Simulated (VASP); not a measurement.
Set up this calculation in VASP 6.6.1, as the native input.

- Task: single point
- Functional: r2SCAN
- Potentials or basis: VASP PAW PBE potentials, release 64 (Cd, In_d, O)
- Cutoff: 660 eV
- k mesh: 6 × 6 × 6
- Occupations: gaussian, width 0.01 eV
- Spin: no spin polarisation
- Dipole correction: no
- Further INCAR settings: ALGO = Normal; EDIFF = 1e-06; NBANDS = 75

CdIn2O4:

```
Cd In O
1.0
     0.00000    4.60036    4.60036
     4.60036    0.00000    4.60036
     4.60036    4.60036    0.00000
Cd In O
2 4 8
Direct
  0.25000 0.25000 0.25000
  0.00000 0.00000 0.00000
  0.12500 0.62500 0.62500
  0.62500 0.62500 0.62500
  0.62500 0.12500 0.62500
  0.62500 0.62500 0.12500
  0.86188 0.86188 0.86188
  0.83563 0.38812 0.38812
  0.38812 0.38812 0.83563
  0.38812 0.83563 0.38812
  0.86188 0.86188 0.41437
  0.86188 0.41437 0.86188
  0.38812 0.38812 0.38812
  0.41437 0.86188 0.86188
```

These files were run (other wordings do the same):

POSCAR

```
CdIn2O4
1.0
    0.0000000000      4.6003644950      4.6003644950
    4.6003644950      0.0000000000      4.6003644950
    4.6003644950      4.6003644950      0.0000000000
Cd In O
2 4 8
Direct
    0.2500000000      0.2500000000      0.2500000000
    0.0000000000      0.0000000000      0.0000000000
    0.1250000000      0.6250000000      0.6250000000
    0.6250000000      0.6250000000      0.6250000000
    0.6250000000      0.1250000000      0.6250000000
    0.6250000000      0.6250000000      0.1250000000
    0.8618762728      0.8618762728      0.8618762728
    0.8356288185      0.3881237272      0.3881237272
    0.3881237272      0.3881237272      0.8356288185
    0.3881237272      0.8356288185      0.3881237272
    0.8618762728      0.8618762728      0.4143711815
    0.8618762728      0.4143711815      0.8618762728
    0.3881237272      0.3881237272      0.3881237272
    0.4143711815      0.8618762728      0.8618762728
```

INCAR.step1

```
ALGO     = Normal         # electronic algorithm
EDIFF    = 1E-5           # SCF threshold, eV
ENCUT    = 660            # plane-wave cutoff, eV
GGA      = PE             # functional
GGA_COMPAT= F            
ISMEAR   = 0              # smearing method
LASPH    = T              # aspherical terms in the spheres
LCHARG   = F              # write CHGCAR
LREAL    = F              # projectors in reciprocal space
LWAVE    = T              # write WAVECAR
NBANDS   = 75             # bands
NELM     = 120            # most SCF steps
PREC     = Accurate       # precision mode
SIGMA    = 0.01           # smearing width, eV
```

INCAR.step2

```
ALGO     = Normal         # electronic algorithm
EDIFF    = 1E-6           # SCF threshold, eV
ENCUT    = 660            # plane-wave cutoff, eV
GGA_COMPAT= F            
ISIF     = 2              # what is computed and relaxed
ISMEAR   = 0              # smearing method
ISTART   = 1            
LASPH    = T              # aspherical terms in the spheres
LCHARG   = F              # write CHGCAR
LMIXTAU  = T            
LREAL    = F              # projectors in reciprocal space
LWAVE    = F              # write WAVECAR
METAGGA  = R2SCAN         # meta-GGA
NBANDS   = 75             # bands
NELM     = 120            # most SCF steps
PREC     = Accurate       # precision mode
SIGMA    = 0.01           # smearing width, eV
```

KPOINTS

```
k-points
0
Gamma
  6 6 6
```

Potentials or basis: VASP PAW PBE potentials, release 64 (Cd, In_d, O).

Run with:

```console
$ cat potpaw_PBE.64/Cd/POTCAR potpaw_PBE.64/In_d/POTCAR potpaw_PBE.64/O/POTCAR > POTCAR
$ cp INCAR.step1 INCAR
$ mpirun -np 1 vasp_std > vasp.out
$ cp INCAR.step2 INCAR
$ mpirun -np 1 vasp_std > vasp.out
```

Results of the run:

| Item | Value |
| --- | --- |
| Pressure | 1.0 GPa |
| Largest force | 0.008 eV/Å |
| Band gap on the k mesh | 1.57 eV (least direct gap 1.64 eV) |

Caveat: the PAW data sets were made with another functional, which shifts forces and pressure a little; spin-orbit coupling is left out, which moves the levels of the heavy elements.

It took 18 min on 1 thread of AMD EPYC 9R45 96-Core Processor (Zen 5), on a shared host, peak memory 0.59 GiB.
